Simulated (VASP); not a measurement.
Wanted: the native input for a VASP 6.6.1 run.

```
Task                   : relaxation of cell and atoms
Functional             : PBE
Potentials or basis    : VASP PAW PBE potentials, release 64 (Al, Ni)
Cutoff                 : 600 eV
k mesh                 : 8 × 6 × 2
Occupations            : gaussian, width 0.2 eV
Spin                   : collinear spin, ferromagnetic start
Starting moments       : [0.0, 0.0, -0.66, -0.66, -0.2, -0.2, -0.2, -0.2, -0.66, -0.66, -0.77, -0.77] μB
Dipole correction      : no
Further INCAR settings : ALGO = Normal; EDIFF = 1e-07; IBRION = 2; EDIFFG = -0.025; NSW = 80; ISIF = 3
```

The structure of AlNi5 lies in POSCAR:

```
AlNi5
1.0
    2.5284708906     -0.0115354343      0.0050110834
   -0.0199799583      4.5069889495      0.0002801029
    0.0233238193      0.0007527054     11.8294381031
Al Ni
2 10
Direct
    0.9679039574      0.0087438157     -0.0023217939
    0.5180470355      0.5079107009     -0.0004937424
    0.4570967563      0.1589835910      0.6702715619
    0.9989560668      0.6651752545      0.6652283621
    1.0197569169      0.3371845899      0.8381674453
    0.5349874721      0.8471556292      0.8358142975
    0.5137285301      0.1877860673      0.1652742291
    0.9931659559      0.6554170051      0.1629425142
    0.9986341424      0.3331944862      0.3321643348
    0.5188088093      0.8250239091      0.3338163532
    0.9859047913     -0.0088766697      0.5066643605
    0.4930095660      0.4823016209      0.4924720776
```

These files were run (other wordings do the same):

INCAR

```
PREC = Accurate
ENCUT = 600
EDIFF = 1E-7
ISMEAR = 0
SIGMA = 0.2
LREAL = False
LASPH = True
NELM = 150
ALGO = Normal
ISIF = 3
LWAVE = False
LCHARG = False
ISPIN = 2
MAGMOM = 0 0 -0.66 -0.66 -0.2 -0.2 -0.2 -0.2 -0.66 -0.66 -0.77 -0.77
LORBIT = 11
LMAXMIX = 4
GGA = PE
IBRION = 2
NSW = 80
EDIFFG = -0.025
KPAR = 4
```

KPOINTS

```
regular mesh
0
Gamma
  8 6 2
```

Potentials or basis: VASP PAW PBE potentials, release 64 (Al, Ni).

Command:

```sh
$ cat potpaw_PBE.64/Al/POTCAR potpaw_PBE.64/Ni/POTCAR > POTCAR
$ mpirun -np 4 vasp_std > vasp.out
```

It gave:

```json
{
  "Relaxed volume": "11.41 Å³/atom",
  "Relaxed cell": "a = 2.574 Å, b = 4.447 Å, c = 11.966 Å, α = 90.14°, β = 90.00°, γ = 90.01°",
  "Space group after relaxing (to 0.1 Å)": "P-3m1 (No. 164)",
  "Energy gained by relaxing": "30.1 meV/atom",
  "Ionic steps": "20",
  "Pressure after relaxing": "0.1 GPa",
  "Largest force after relaxing": "0.016 eV/Å",
  "Net moment": "-4.18 μB per cell",
  "Site moments": "Al +0.00; Ni -0.57, -0.18, -0.66 (each value once) μB",
  "Valence electrons inside the program's atomic spheres": "Al 0.88; Ni 9.23, 9.36 (each value once)"
}
```

Run time: 69 min on 4 MPI ranks on Intel(R) Xeon(R) 6975P-C (Granite Rapids) (shared host), peak memory 0.84 GiB a rank.
